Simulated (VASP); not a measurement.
Wanted: the native input for a VASP 6.6.1 run.

```
Task                   : relaxation of cell and atoms
Functional             : LDA
Potentials or basis    : VASP PAW LDA potentials, release 64 (Au, Li_sv)
Cutoff                 : 750 eV
k mesh                 : 5 × 5 × 5
Occupations            : fermi-dirac, width 0.05 eV
Spin                   : no spin polarisation
Dipole correction      : no
Further INCAR settings : ALGO = Normal; EDIFF = 1e-07; IBRION = 2; EDIFFG = -0.03; NSW = 60; ISIF = 3
```

The structure of Li3Au lies in POSCAR:

```
Li3Au
1.0
    3.9700000000      0.0000000000      0.0000000000
    0.0000000000      3.9700000000      0.0000000000
    0.0000000000      0.0000000000      3.9700000000
Au Li
1 3
Direct
    0.0000000000      0.0000000000      0.0000000000
    0.0000000000      0.5000000000      0.5000000000
    0.5000000000      0.0000000000      0.5000000000
    0.5000000000      0.5000000000      0.0000000000
```

These files were run (other wordings do the same):

INCAR

```
ALGO     = Normal         # electronic algorithm
EDIFF    = 1E-7           # SCF threshold, eV
EDIFFG   = -0.03          # ionic threshold
ENCUT    = 750            # plane-wave cutoff, eV
GGA      = CA             # functional
GGA_COMPAT= False        
IBRION   = 2              # ionic algorithm
ISIF     = 3              # what is computed and relaxed
ISMEAR   = -1             # smearing method
LASPH    = True           # aspherical terms in the spheres
LCHARG   = False          # write CHGCAR
LREAL    = False          # projectors in reciprocal space
LWAVE    = False          # write WAVECAR
NELM     = 120            # most SCF steps
NELMIN   = 4            
NSW      = 60             # ionic steps
PREC     = Accurate       # precision mode
SIGMA    = 0.05           # smearing width, eV
```

KPOINTS

```
k-points
0
Gamma
  5 5 5
```

Potentials or basis: VASP PAW LDA potentials, release 64 (Au, Li_sv).

Command:

```console
$ cat potpaw_LDA.64/Au/POTCAR potpaw_LDA.64/Li_sv/POTCAR > POTCAR
$ mpirun -np 1 vasp_std > vasp.out
```

Results of the run:

```yaml
Relaxed_volume: 14.48 Å³/atom
Relaxed_cell: a = 3.869 Å, b = 3.869 Å, c = 3.869 Å, α = 90.00°, β = 90.00°, γ = 90.00°
Space_group_after_relaxing_to_0.1_Å: Pm-3m (No. 221)
Energy_gained_by_relaxing: 11.6 meV/atom
Ionic_steps: 3
Pressure_after_relaxing: -0.1 GPa
Band_gap_on_the_k_mesh: zero (bands 10 and 11 overlap by 2.10 eV)
```

Caveat: spin-orbit coupling is left out, which moves the levels of the heavy elements.

Wall time 29 s on 1 thread of Intel(R) Xeon(R) Processor (Emerald Rapids), with other jobs on the host, peak memory 0.18 GiB.
